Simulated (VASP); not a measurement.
A run of VASP 6.6.1 is set up as follows.

INCAR

```
ALGO = Normal
EDIFF = 1E-6
ENCUT = 600
GGA = PE
GGA_COMPAT = F
ISIF = 2
ISMEAR = -1
LASPH = T
LCHARG = T
LELF = T
LREAL = F
LVHAR = T
LWAVE = F
NBANDS = 11
NELM = 120
PREC = Accurate
SIGMA = 0.001
```

Contents of KPOINTS:

```
k-points
0
Gamma
  8 8 8
```

POSCAR

```
AlN
1.0
    0.0000000000      2.1848764855      2.1848764855
    2.1848764855      0.0000000000      2.1848764855
    2.1848764855      2.1848764855      0.0000000000
Al N
1 1
Direct
    0.0000000000      0.0000000000      0.0000000000
    0.7500000000      0.7500000000      0.7500000000
```

Potentials or basis: VASP PAW PBE potentials, release 64 (Al, N).

The run is started by

```sh
$ cat potpaw_PBE.64/Al/POTCAR potpaw_PBE.64/N/POTCAR > POTCAR
$ mpirun -np 1 vasp_std > vasp.out
```

Q: What does it give for the pressure?

A: 4.2 GPa.

Q: What does it give for the band gap on the k mesh?

A: 3.32 eV (least direct gap 4.19 eV).

Caveat: the cell stands under pressure. A k mesh can miss the band edges.

Run time: the PBE single point behind this (2 atoms in its input) took 7.8 s on one MPI rank of Intel Xeon 8481C. The host was shared, so the time is rough.
